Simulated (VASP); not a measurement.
Input of a VASP 6.6.1 run:

Contents of INCAR:

```
ALGO = Normal ; EDIFF = 1E-6
ENCUT = 520 ; GGA = CA
ISIF = 2 ; ISMEAR = -1
LASPH = T ; LCHARG = F
LREAL = F ; LWAVE = F
NBANDS = 12 ; NELM = 100
PREC = Accurate ; SIGMA = 0.02
```

Contents of KPOINTS:

```
k-points
0
Gamma
  14 14 14
```

File POSCAR:

```
P
1.0
    0.0000000000      2.6881069196      2.6881069196
    2.6881069196      0.0000000000      2.6881069196
    2.6881069196      2.6881069196      0.0000000000
P
2
Direct
    1.0000000000      1.0000000000      1.0000000000
    0.2500000000      0.2500000000      0.2500000000
```

Potentials or basis: VASP PAW LDA potentials, release 64 (P).

Launch:

```sh
$ cat potpaw_LDA.64/P/POTCAR > POTCAR
$ mpirun -np 1 vasp_std > vasp.out
```

Question: Estimate the band gap on the k mesh.

Answer: Zero (bands 5 and 6 overlap by 2.57 eV).

Question: Estimate the pressure.

Answer: -1.0 GPa.

Cost: the LDA single point behind this (2 atoms in its input) needed 26 s of wall time on one MPI rank of Intel Xeon (Emerald Rapids). The host was shared with other jobs, which can slow a run.
